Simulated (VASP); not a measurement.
The system is Ru.

```
Ru
1.0
     2.70580    0.00000    0.00000
    -1.35290    2.34329    0.00000
     0.00000    0.00000    4.28190
Ru
2
Cartesian
  -0.2841 1.3982 0.6209
  1.6370 0.9451 3.6610
```

This cell differs from its parent crystal: shortest bond scaled by 0.58.

Base run:

| Item | Value |
| --- | --- |
| Program | VASP 6.6.1 |
| Functional | PBE |
| Potentials or basis | VASP PAW PBE potentials, release 64 (Ru_sv) |
| Cutoff | 560 eV |
| k mesh | 13 × 13 × 7 |
| Occupations | fermi-dirac, width 0.05 eV |
| Spin | no spin polarisation |

Its results: band gap on the k mesh zero (bands 16 and 17 overlap by 2.30 eV); pressure 288.0 GPa; largest force 69.245 eV/Å.

The run is repeated on the same cell with these changes: potentials or basis from VASP PAW PBE potentials, release 64 (Ru_sv) to VASP PAW PBE potentials, release 64 (Ru_pv); cutoff from 560 eV to 520 eV; further incar settings from ALGO = Normal; EDIFF = 1e-06; NBANDS = 23 to ALGO = Normal; EDIFF = 1e-07; NBANDS = 21; valence electrons from 32 to 28. What comes out?

Band gap on the k mesh zero (bands 14 and 15 overlap by 2.01 eV); pressure 282.0 GPa; largest force 69.539 eV/Å.

Caveats: atoms lie so close that the PAW spheres overlap strongly, which falsifies energies and pressures; forces of over 1 eV/Å act on the atoms, so gaps and moduli don't describe the material at rest; the stress differs along the axes, from 152 to 427 GPa (at least some runs); the stress differs along the axes, from 144 to 423 GPa (at least some runs).

Cost: of two timed runs behind this (PBE single point; inputs of 2 atoms), the shorter took 2 min of wall time and the longer 5.9 min, on one MPI rank of AMD EPYC 7R43 (Zen 3) or Intel Xeon Platinum 8259CL (Skylake/Cascade Lake). Launch command: `mpirun -np 1 vasp_std > vasp.out`. The hosts were shared, so the times are rough.
